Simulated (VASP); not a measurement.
# MnO (P1) in VASP: relaxation of cell and atoms with PBE+U

Aim: the relaxation of cell and atoms of MnO with PBE+U.

Everything below comes from runs of VASP 6.6.1. Logs are shortened: lines on timing, memory, paths and dates and some standing lists are left out, and cuts for length are marked.

## 1. The cell of the first run

The typed cell holds 4 atoms: a = 5.457 Å, b = 5.457 Å, c = 5.457 Å, α = 33.56°, β = 33.56°, γ = 33.56°.

## 2. Relaxation of cell and atoms, PBE+U, collinear spin, ferromagnetic start

File INCAR:

```
ALGO = Normal ; EDIFF = 1E-7
EDIFFG = -0.01 ; ENCUT = 600
GGA = PE ; GGA_COMPAT = False
IBRION = 2 ; ISIF = 3
ISMEAR = -1 ; ISPIN = 2
LASPH = True ; LCHARG = False
LDAU = True ; LDAUJ = 0 0
LDAUL = 2 -1 ; LDAUPRINT = 1
LDAUTYPE = 2 ; LDAUU = 6 0
LMAXMIX = 4 ; LORBIT = 11
LREAL = False ; LWAVE = False
MAGMOM = 4.81 4.81 0.13 0.13 ; NELM = 200
NELMIN = 4 ; NSW = 50
PREC = Accurate ; SIGMA = 0.1
```

File KPOINTS:

```
k-points
0
Gamma
  3 3 3
```

File POSCAR:

```
MnO
1.0
    4.4560000000      2.2280000000      2.2280000000
    2.2280000000      4.4560000000      2.2280000000
    2.2280000000      2.2280000000      4.4560000000
Mn O
2 2
Direct
    0.0000000000      0.0000000000      0.0000000000
    0.5000000000      0.5000000000      0.5000000000
    0.2516000000      0.2514000000      0.2492000000
    0.7498000000      0.7485000000      0.7514000000
```

Potentials or basis: VASP PAW PBE potentials, release 64 (Mn_pv, O).

Command:

```sh
> cat potpaw_PBE.64/Mn_pv/POTCAR potpaw_PBE.64/O/POTCAR > POTCAR
> mpirun -np 1 vasp_std > vasp.out
```

OUTCAR:

```text
EDIFF = 1E-7
   EDIFFG = -0.01
   ENCUT = 600
   GGA = PE
   IBRION = 2
   ISIF = 3
   ISMEAR = -1
   ISPIN = 2
   LASPH = True
   LORBIT = 11
   LREAL = False
   NELM = 200
   NELMIN = 4
   NSW = 50
   PREC = Accurate

 ion  position               nearest neighbor table
   1  0.000  0.000  0.000-   3 2.22   3 2.22   4 2.22   3 2.22   4 2.23   4 2.23   2 3.15   2 3.15
                             2 3.15   2 3.15   2 3.15   2 3.15
   2  0.500  0.500  0.500-   4 2.23   4 2.23   3 2.23   4 2.23   3 2.24   3 2.24   1 3.15   1 3.15
                             1 3.15   1 3.15   1 3.15   1 3.15
   3  0.252  0.251  0.249-   1 2.22   1 2.22   1 2.22   2 2.23   2 2.24   2 2.24
   4  0.750  0.748  0.751-   1 2.22   2 2.23   1 2.23   2 2.23   1 2.23   2 2.23

  LATTYP: Found a trigonal (rhomboedric) cell.
 ALAT       =     5.4574631469
 COS(alpha) =     0.8333333333

  Lattice vectors:

 A1 = (   4.4560000000,   2.2280000000,   2.2280000000)
 A2 = (   2.2280000000,   4.4560000000,   2.2280000000)
 A3 = (   2.2280000000,   2.2280000000,   4.4560000000)

Analysis of symmetry for initial positions (statically):
=====================================================================
 Subroutine PRICEL returns:
 Original cell was already a primitive cell.

 Routine SETGRP: Setting up the symmetry group for a
 trigonal (rhombohedral) supercell.

 Subroutine GETGRP returns: Found  1 space group operations
 (whereof  1 operations were pure point group operations)
 out of a pool of 12 trial point group operations.

The static configuration has the point symmetry C_1 .

Analysis of symmetry for dynamics (positions and initial velocities):
=====================================================================
 Subroutine PRICEL returns:
 Original cell was already a primitive cell.

 Routine SETGRP: Setting up the symmetry group for a
 trigonal (rhombohedral) supercell.

 Subroutine GETGRP returns: Found  1 space group operations
 (whereof  1 operations were pure point group operations)
 out of a pool of 12 trial point group operations.

The dynamic configuration has the point symmetry C_1 .

Analysis of structural, dynamic, and magnetic symmetry:
=====================================================================
 Subroutine PRICEL returns:
 Original cell was already a primitive cell.

[... 488 lines left out ...]
  o =  0.9789  v =  0.0006  0.0054  0.1032 -0.0063  0.9946  0.0000  0.0000  0.0000  0.0000  0.0000      0.0000  0.0000  0.0000  0.0000  0.0000  0.0000  0.0000  0.0000  0.0000  0.0000

atom =   2  type =  1  l = 2

 onsite density matrix

spin component  1

  0.9464 -0.0000  0.0002 -0.0000  0.0000
 -0.0000  0.9464 -0.0001 -0.0000  0.0002
  0.0002 -0.0001  0.9789 -0.0001 -0.0000
 -0.0000 -0.0000 -0.0001  0.9464 -0.0002
  0.0000  0.0002 -0.0000 -0.0002  0.9788

spin component  2

  0.0141 -0.0000  0.0003 -0.0000  0.0000
 -0.0000  0.0141 -0.0001 -0.0000  0.0003
  0.0003 -0.0001  0.0578 -0.0001 -0.0000
 -0.0000 -0.0000 -0.0001  0.0141 -0.0003
  0.0000  0.0003 -0.0000 -0.0003  0.0576

 occupancies and eigenvectors

  o =  0.0140  v =  0.0000  0.0000  0.0000  0.0000  0.0000 -0.7788 -0.4696  0.0029 -0.4159  0.0006      0.0000  0.0000  0.0000  0.0000  0.0000  0.0000  0.0000  0.0000  0.0000  0.0000
  o =  0.0141  v =  0.0000  0.0000  0.0000  0.0000  0.0000 -0.6198  0.6779  0.0079  0.3954 -0.0019      0.0000  0.0000  0.0000  0.0000  0.0000  0.0000  0.0000  0.0000  0.0000  0.0000
  o =  0.0141  v =  0.0000  0.0000  0.0000  0.0000  0.0000 -0.0963 -0.5656  0.0017  0.8190  0.0100      0.0000  0.0000  0.0000  0.0000  0.0000  0.0000  0.0000  0.0000  0.0000  0.0000
  o =  0.0576  v =  0.0000  0.0000  0.0000  0.0000  0.0000 -0.0010 -0.0069 -0.1020  0.0075 -0.9947      0.0000  0.0000  0.0000  0.0000  0.0000  0.0000  0.0000  0.0000  0.0000  0.0000
  o =  0.0578  v =  0.0000  0.0000  0.0000  0.0000  0.0000  0.0073 -0.0038  0.9947 -0.0025 -0.1020      0.0000  0.0000  0.0000  0.0000  0.0000  0.0000  0.0000  0.0000  0.0000  0.0000
  o =  0.9463  v = -0.6984 -0.5243  0.0018 -0.4872  0.0004  0.0000  0.0000  0.0000  0.0000  0.0000      0.0000  0.0000  0.0000  0.0000  0.0000  0.0000  0.0000  0.0000  0.0000  0.0000
  o =  0.9465  v =  0.7098 -0.5945 -0.0081 -0.3778  0.0014  0.0000  0.0000  0.0000  0.0000  0.0000      0.0000  0.0000  0.0000  0.0000  0.0000  0.0000  0.0000  0.0000  0.0000  0.0000
  o =  0.9465  v =  0.0916  0.6096 -0.0014 -0.7873 -0.0099  0.0000  0.0000  0.0000  0.0000  0.0000      0.0000  0.0000  0.0000  0.0000  0.0000  0.0000  0.0000  0.0000  0.0000  0.0000
  o =  0.9788  v = -0.0009 -0.0067 -0.1037  0.0073 -0.9946  0.0000  0.0000  0.0000  0.0000  0.0000      0.0000  0.0000  0.0000  0.0000  0.0000  0.0000  0.0000  0.0000  0.0000  0.0000
  o =  0.9789  v =  0.0071 -0.0037  0.9946 -0.0025 -0.1037  0.0000  0.0000  0.0000  0.0000  0.0000      0.0000  0.0000  0.0000  0.0000  0.0000  0.0000  0.0000  0.0000  0.0000  0.0000

--------------------------------------- Ionic step        9  -------------------------------------------

 number of electron      37.9999998 magnetization       9.9999998

 Free energy of the ion-electron system (eV)
  ---------------------------------------------------
  ext. energy  EPLUGINS =         0.00000000
  ---------------------------------------------------
  free energy    TOTEN  =       -30.11365812 eV

  energy without entropy =      -30.10863882  energy(sigma->0) =      -30.11114847

 E-fermi :   6.1331     XC(G=0): -11.4825

 val. band max:        5.8042316115   @ k =   0.0000   0.0000   0.0000
 cond. band min:       6.2865016594   @ k =   0.0000   0.0000   0.0000
 fundamental gap:      0.4822700479
 Fermi energy:         6.1330590188

 spin component 1

 k-point     1 :       0.0000    0.0000    0.0000
  band No.  band energies     occupation
      1     -43.6111      1.00000
      2     -43.5612      1.00000
      3     -43.5600      1.00000
      4     -43.5600      1.00000
      5     -43.5532      1.00000
      6     -43.5530      1.00000
[... 423 lines left out ...]
     27      14.5901      0.00000
     28      15.7439      0.00000
 Fermi energy:         6.1330590188

 spin component 2

 k-point     1 :       0.0000    0.0000    0.0000
  band No.  band energies     occupation
      1     -38.6079      1.00000
      2     -38.5426      1.00000
      3     -38.5418      1.00000
      4     -38.5416      1.00000
      5     -38.5335      1.00000
      6     -38.5333      1.00000
[... 454 lines left out ...]
  FREE ENERGIE OF THE ION-ELECTRON SYSTEM (eV)
  ---------------------------------------------------
  free  energy   TOTEN  =       -30.1136581160 eV

  energy  without entropy=      -30.1086388150  energy(sigma->0) =      -30.11114847

 reached required accuracy - stopping structural energy minimisation

 total charge

# of ion       s       p       d       tot
------------------------------------------
    1        0.199   6.166   4.936  11.301
    2        0.199   6.166   4.936  11.301
    3        1.548   3.445   0.000   4.993
    4        1.548   3.445   0.000   4.993
--------------------------------------------------
tot          3.493  19.223   9.872  32.588

 magnetization (x)

# of ion       s       p       d       tot
------------------------------------------
    1        0.033   0.024   4.629   4.686
    2        0.033   0.024   4.629   4.686
    3        0.018   0.090   0.000   0.108
    4        0.018   0.090   0.000   0.108
--------------------------------------------------
tot          0.102   0.229   9.257   9.588
```

CONTCAR:

```text
MnO
   1.00000000000000
     4.5208896238473164    2.2531889936800864    2.2531704986457797
     2.2531890516777402    4.5208890418426080    2.2531709436915914
     2.2531893313259848    2.2531897351891907    4.5208516497006856
  Mn              O
     2     2
Direct
     0.0003124704930226    0.9999801865786205    0.0001246036819473
     0.5003028847193766    0.4999758578101194    0.5001390462678911
     0.2505571371240735    0.2503326619411738    0.2496213604831262
     0.7502275076635313    0.7496112936700832    0.7507149895670341

  0.00000000E+00  0.00000000E+00  0.00000000E+00
  0.00000000E+00  0.00000000E+00  0.00000000E+00
  0.00000000E+00  0.00000000E+00  0.00000000E+00
  0.00000000E+00  0.00000000E+00  0.00000000E+00
```

It took 10 min on 1 thread of Intel Xeon (Emerald Rapids), shared host; peak memory 0.41 GiB.

What came out:

| Item | Value |
| --- | --- |
| Free energy | -30.1137 eV |
| Relaxed volume | 11.61 Å³/atom |
| Relaxed cell | a = 5.531 Å, b = 5.531 Å, c = 5.531 Å, α = 33.71°, β = 33.71°, γ = 33.71° |
| Space group after relaxing (to 0.1 Å) | Fm-3m (No. 225) |
| Energy gained by relaxing | 12.6 meV/atom |
| Ionic steps | 9 |
| Pressure after relaxing | 0.0 GPa |
| Largest force after relaxing | 0.007 eV/Å |
| Band gap on the k mesh | 0.48 eV |
| Net moment | 10.00 μB per cell |
| Site moments | Mn +4.69; O +0.11 μB |
| Valence electrons inside the program's atomic spheres | Mn 11.30; O 4.99 |

Forces in eV/Å, atoms in the order of the input:
```
Mn   0.002  0.001  0.001
Mn   0.002  0.001  0.001
O   -0.002 -0.003  0.004
O   -0.001  0.002 -0.007
```

Step by step:
| step | energy change (eV) | largest force (eV/Å) | pressure (GPa) | volume (Å³) |
| --- | --- | --- | --- | --- |
| 1 | 0.0000 | 0.1183 | 7.48 | 44.24 |
| 2 | -0.0372 | 0.0330 | -3.36 | 47.63 |
| 3 | -0.0498 | 0.0582 | -0.03 | 46.44 |
| 4 | -0.0498 | 0.0572 | -0.18 | 46.49 |
| 5 | -0.0501 | 0.0275 | -0.17 | 46.48 |
| 6 | -0.0502 | 0.0163 | -0.15 | 46.48 |
| 7 | -0.0502 | 0.0105 | 0.09 | 46.39 |
| 8 | -0.0502 | 0.0123 | 0.03 | 46.42 |
| 9 | -0.0502 | 0.0069 | 0.02 | 46.42 |

Final structure:
```yaml
crystal:
  lattice:
    - [4.52089, 2.25319, 2.25317]
    - [2.25319, 4.52089, 2.25317]
    - [2.25319, 2.25319, 4.52085]
  atoms:
    - { symbol: Mn, position: [0.00031, 0.99998, 0.00012] }
    - { symbol: Mn, position: [0.50030, 0.49998, 0.50014] }
    - { symbol: O, position: [0.25056, 0.25033, 0.24962] }
    - { symbol: O, position: [0.75023, 0.74961, 0.75072] }
```

Levels at points of the mesh, in eV from the valence-band top:
Spin up:
```csv
k point,band 22,band 23,band 24,band 25,band 26,band 27
"(0.00, 0.00, 0.00)",-1.99,0.00,0.00,0.48,4.52,8.57
```
Spin down:
| k point | band 11 | band 12 | band 13 | band 14 | band 15 | band 16 | band 17 | band 18 |
| --- | --- | --- | --- | --- | --- | --- | --- | --- |
| (0.00, 0.00, 0.00) | -2.78 | -1.79 | -1.79 | -1.78 | 1.80 | 4.57 | 4.57 | 4.60 |

Eigenvalues of the final occupation matrices:
```tsv
site	spin	trace	eigenvalues
site 1 d	1	4.80	0.95 0.95 0.95 0.98 0.98
site 1 d	2	0.16	0.01 0.01 0.01 0.06 0.06
site 2 d	1	4.80	0.95 0.95 0.95 0.98 0.98
site 2 d	2	0.16	0.01 0.01 0.01 0.06 0.06
```

Caveat: the k points lie up to 0.77 Å⁻¹ apart in the final cell; the run started ferromagnetic, and an antiferromagnetic order may lie lower in energy. The state reached can hang on the start; a lower one may exist.
